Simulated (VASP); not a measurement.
# TiTe2: single point with PBE+D3(BJ)+U

System: TiTe2, a slab with vacuum.

```
CELL_PARAMETERS angstrom
3.68709 0.00000 0.00000
-1.84354 3.19311 0.00000
0.00000 0.00000 24.66762
ATOMIC_POSITIONS crystal
Ti 0.00000 0.00000 0.25507
Te 0.33333 0.66667 0.32771
Te 0.33333 0.66667 0.18243
```

| Item | Value |
| --- | --- |
| Program | VASP 6.6.1 |
| Task | single point |
| Functional | PBE |
| Dispersion | D3(BJ) |
| Potentials or basis | VASP PAW PBE potentials, release 64 (Ti_sv, Te) |
| Cutoff | 400 eV |
| k mesh | 9 × 9 × 1 |
| Occupations | gaussian, width 0.05 eV |
| Spin | no spin polarisation |
| Hubbard terms | Ti d U = 3.0 eV |
| Dipole correction | yes |
| Further INCAR settings | ALGO = Normal; EDIFF = 1e-06; NBANDS = 19; NELMDL = -8 |

- Largest force: 0.133 eV/Å
- Band gap on the k mesh: 0.32 eV (least direct gap 0.62 eV)
- Dispersion energy per atom: -0.355 eV

Forces in eV/Å, atoms in the order of the input:
```
Ti   0.000  0.000  0.000
Te   0.000  0.000  0.133
Te   0.000  0.000 -0.133
```

Levels at points of the mesh, in eV from the valence-band top:
| k point | band 9 | band 10 | band 11 | band 12 | band 13 | band 14 | band 15 | band 16 |
| --- | --- | --- | --- | --- | --- | --- | --- | --- |
| (0.00, 0.00, 0.00) | -0.52 | -0.52 | 0.00 | 0.00 | 1.26 | 2.90 | 2.90 | 3.20 |

Eigenvalues of the final occupation matrices:
```tsv
site	spin	trace	eigenvalues
site 1 d	1	0.90	0.04 0.12 0.12 0.31 0.31
site 1 d	2	0.90	0.04 0.12 0.12 0.31 0.31
```

Wall time 110 s on 1 thread of Intel Xeon 8481C, with other jobs on the host, peak memory 0.3 GiB.

Caveat: spin-orbit coupling is left out, which moves the levels of the heavy elements; the U is typed as a test and isn't derived for this compound.
